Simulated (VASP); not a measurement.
# Te2Mo in VASP: single point with PBEsol+D4

Aim: the single point of Te2Mo with PBEsol+D4.

All numbers are computed with VASP 6.6.1; they aren't measurements. Logs are shortened: lines on timing, memory, paths and dates and some standing lists are left out, and cuts for length are marked.

## 1. The cell of the first run

The cell holds a sheet with vacuum, 3 atoms: a = 3.462 Å, b = 3.462 Å, c = 31.040 Å, α = 90.00°, β = 90.00°, γ = 120.00°.

## 2. Single point, PBEsol+D4

INCAR

```
PREC = Accurate
ENCUT = 400
EDIFF = 1E-6
ISMEAR = 0
SIGMA = 0.03
LREAL = F
LASPH = T
NELM = 120
ALGO = Normal
ISIF = 2
LWAVE = F
LCHARG = F
LDIPOL = T
IDIPOL = 3
DIPOL = 0.5 0.5 0.284
GGA = PS
IVDW = 13
NBANDS = 20
GGA_COMPAT = F
NELMDL = -8
```

KPOINTS

```
regular mesh
0
Gamma
  12 12 1
```

POSCAR

```
Te2Mo
1.0
    3.4622449743      0.0000000000      0.0000000000
   -1.7311224871      2.9983921018      0.0000000000
    0.0000000000      0.0000000000     31.0400000020
Te Mo
2 1
Direct
    0.6666666667      0.3333333333      0.2255042646
    0.6666666667      0.3333333333      0.3421503745
    0.3333333333      0.6666666667      0.2838273196
```

Potentials or basis: VASP PAW PBE potentials, release 64 (Te, Mo_sv).

On the command line:

```sh
cat potpaw_PBE.64/Te/POTCAR potpaw_PBE.64/Mo_sv/POTCAR > POTCAR
mpirun -np 1 vasp_std > vasp.out
```

OUTCAR:

```text
PREC = Accurate
   ENCUT = 400
   EDIFF = 1E-6
   ISMEAR = 0
   LREAL = F
   LASPH = T
   NELM = 120
   ISIF = 2
   GGA = PS
   IVDW = 13
   NELMDL = -8

 ion  position               nearest neighbor table
   1  0.667  0.333  0.226-   3 2.70   3 2.70   3 2.70   2 3.62
   2  0.667  0.333  0.342-   3 2.70   3 2.70   3 2.70   1 3.62
   3  0.333  0.667  0.284-   2 2.70   2 2.70   2 2.70   1 2.70   1 2.70   1 2.70

  LATTYP: Found a hexagonal cell.
 ALAT       =     3.4622449743
 C/A-ratio  =     8.9652812647

  Lattice vectors:

 A1 = (   3.4622449743,   0.0000000000,   0.0000000000)
 A2 = (  -1.7311224871,   2.9983921018,   0.0000000000)
 A3 = (   0.0000000000,   0.0000000000,  31.0400000020)

Analysis of symmetry for initial positions (statically):
=====================================================================
 Subroutine PRICEL returns:
 Original cell was already a primitive cell.

 Routine SETGRP: Setting up the symmetry group for a
 hexagonal supercell.

 Subroutine GETGRP returns: Found 12 space group operations
 (whereof  6 operations were pure point group operations)
 out of a pool of 24 trial point group operations.

The static configuration has the point symmetry C_3v.
 The point group associated with its full space group is D_3h.

Analysis of symmetry for dynamics (positions and initial velocities):
=====================================================================
 Subroutine PRICEL returns:
 Original cell was already a primitive cell.

 Routine SETGRP: Setting up the symmetry group for a
 hexagonal supercell.

 Subroutine GETGRP returns: Found 12 space group operations
 (whereof  6 operations were pure point group operations)
 out of a pool of 24 trial point group operations.

The dynamic configuration has the point symmetry C_3v.
 The point group associated with its full space group is D_3h.

 Subroutine INISYM returns: Found 12 space group operations
 (whereof  6 operations are pure point group operations),
 and found     1 'primitive' translations

----------------------------------------------------------------------------------------

                                     Primitive cell

  volume of cell :     322.2315

  direct lattice vectors                    reciprocal lattice vectors
     3.462244974  0.000000000  0.000000000     0.288829938  0.166756042  0.000000000
    -1.731122487  2.998392102  0.000000000     0.000000000  0.333512084  0.000000000
     0.000000000  0.000000000 31.040000002     0.000000000  0.000000000  0.032216495

[... 85 lines left out ...]
   ISIF   =      2    stress and relaxation
   ISYM   =      2    0-nonsym 1-usesym 2-fastsym
   POTIM  = 0.5000    time-step for ionic-motion
   TEBEG  =    0.0;   TEEND  =   0.0 temperature during run
   PSTRESS=    0.0 pullay stress
   NELECT =      26.0000    total number of electrons
   NUPDOWN=      -1.0000    fix difference up-down
   EMIN   =  10.00;   EMAX   =-10.00  energy-range for DOS
   EFERMI =   0.00;   METHOD = LEGACY
   ISMEAR =     0;   SIGMA  =   0.03  broadening in eV -4-tet -1-fermi 0-gaus
   EFERMI_NEDOS =   21; number of points for ismear=-14 and -15
   IALGO  =     38    algorithm
   IMIX   =      4    mixing-type and parameters
     AMIX     =   0.40;   BMIX     =  1.00
     AMIX_MAG =   1.60;   BMIX_MAG =  1.00
  volume/ion in A,a.u.               =     107.41       724.84
  Fermi-wavevector in a.u.,A,eV,Ry     =   0.707419  1.336828  6.808919  0.500441
  Thomas-Fermi vector in A             =   1.793462
   LORBIT       =      0    0 simple, 1 ext, 2 COOP (PROOUT), +10 PAW based schemes
   GGA     = PS    functional components
   LHFCALC =     F    Hartree Fock is set to
   AEXX    =    0.0000 exact exchange contribution
   IVDW    =    13    specifies the selected vdW correction
   LEPSILON=     F    determine dielectric tensor
   LRPA    =     F    only Hartree local field effects (RPA)
 non-spin polarized calculation
 Gauss-broadening in eV      SIGMA  =   0.03
  energy-cutoff  :      400.00
  volume of cell :      322.23
 maximum number of plane-waves:      5891
 NGX is ok and might be reduce to    24

 dipolmoment           0.000000      0.000000     -0.000005 electrons x Angstroem

 number of electron      26.0000002 magnetization

 dipolmoment           0.000000      0.000000      0.000003 electrons x Angstroem

 Free energy of the ion-electron system (eV)
  ---------------------------------------------------
  ext. energy  EPLUGINS =         0.00000000
  ---------------------------------------------------
  free energy    TOTEN  =       -19.60751259 eV

  energy without entropy =      -19.60751259  energy(sigma->0) =      -19.60751259

 E-fermi :  -1.6205     XC(G=0):  -2.7953

 val. band max:       -1.9441049672   @ k =   0.3333   0.3333   0.0000
 cond. band min:      -0.6704383897   @ k =   0.3333   0.3333   0.0000
 fundamental gap:      1.2736665776
 Fermi energy:        -1.6205339186

 k-point     1 :       0.0000    0.0000    0.0000
  band No.  band energies     occupation
      1     -62.4459      2.00000
      2     -36.6832      2.00000
      3     -36.5021      2.00000
      4     -36.5021      2.00000
      5     -14.8252      2.00000
      6     -13.8603      2.00000
[... 426 lines left out ...]
     19       3.2777      0.00000
     20       5.4048      0.00000

------------------------ aborting loop because EDIFF is reached ----------------------------------------

 vacuum level on the upper side and lower side of the slab       (xc-potential included)        -0.007        -0.008

  DFT-D4 for vdW energy calculation

  Edisp (eV):   -0.68721

  FORCE on cell =-STRESS in cart. coord.  units (eV):
  Direction    XX          YY          ZZ          XY          YZ          ZX
  --------------------------------------------------------------------------------------
  -------------------------------------------------------------------------------------
  Total      -0.03610    -0.03610     0.01394    -0.00000     0.00000     0.00000
  in kB      -0.17949    -0.17949     0.06933    -0.00000     0.00000     0.00000
  external pressure =       -0.10 kB  Pullay stress =        0.00 kB

 VOLUME and BASIS-vectors are now :
 -----------------------------------------------------------------------------
  energy-cutoff  :      400.00
  volume of cell :      322.23
      direct lattice vectors                 reciprocal lattice vectors
     3.462244974  0.000000000  0.000000000     0.288829938  0.166756042  0.000000000
    -1.731122487  2.998392102  0.000000000     0.000000000  0.333512084  0.000000000
     0.000000000  0.000000000 31.040000002     0.000000000  0.000000000  0.032216495

 POSITION                                       TOTAL-FORCE (eV/Angst)
 -----------------------------------------------------------------------------------
      1.73112      0.99946      6.99965        -0.000000     -0.000000     -0.029200
      1.73112      0.99946     10.62035         0.000000      0.000000      0.029200
     -0.00000      1.99893      8.81000         0.000000     -0.000000      0.000000
 -----------------------------------------------------------------------------------
    total drift:                                0.000001     -0.000000     -0.000013

  FREE ENERGIE OF THE ION-ELECTRON SYSTEM (eV)
  ---------------------------------------------------
  free  energy   TOTEN  =       -20.2947204187 eV

  energy  without entropy=      -20.2947204187  energy(sigma->0) =      -20.29472042

 vacuum level on the upper side and lower side of the slab         2.963         2.963
```

OSZICAR:

```text
N       E                     dE             d eps       ncg     rms          rms(c)
DAV:   1     0.116696527958E+03    0.11670E+03   -0.11061E+04  1064   0.769E+02
DAV:   2    -0.112947902657E+02   -0.12799E+03   -0.12503E+03  1080   0.176E+02
DAV:   3    -0.201859837869E+02   -0.88912E+01   -0.88172E+01  1076   0.413E+01
[... 17 lines left out ...]
DAV:  21    -0.196074832689E+02   -0.25612E-04   -0.54438E-07   796   0.299E-03    0.258E-03
DAV:  22    -0.196075029443E+02   -0.19675E-04   -0.50587E-07   764   0.207E-03    0.156E-03
DAV:  23    -0.196075081070E+02   -0.51627E-05   -0.14253E-07   664   0.204E-03    0.120E-03
DAV:  24    -0.196075115997E+02   -0.34927E-05   -0.67124E-08   668   0.784E-04    0.577E-04
DAV:  25    -0.196075125855E+02   -0.98585E-06   -0.12207E-08   584   0.440E-04
   1 F= -.20294720E+02 E0= -.20294720E+02  d E =-.706556E-54
```

It took 4 min on 1 thread of AMD EPYC (Zen 3), shared host; peak memory 0.34 GiB.

Results:

| Item | Value |
| --- | --- |
| Free energy | -20.2947 eV |
| Largest force | 0.029 eV/Å |
| Band gap on the k mesh | 1.27 eV |
| Dispersion energy per atom | -0.229 eV |

Forces on the atoms (eV/Å):
```
Te   0.000  0.000 -0.029
Te   0.000  0.000  0.029
Mo   0.000  0.000  0.000
```

Caveat: the PAW data sets were made with another functional, which shifts forces and pressure a little; spin-orbit coupling is left out, which moves the levels of the heavy elements.
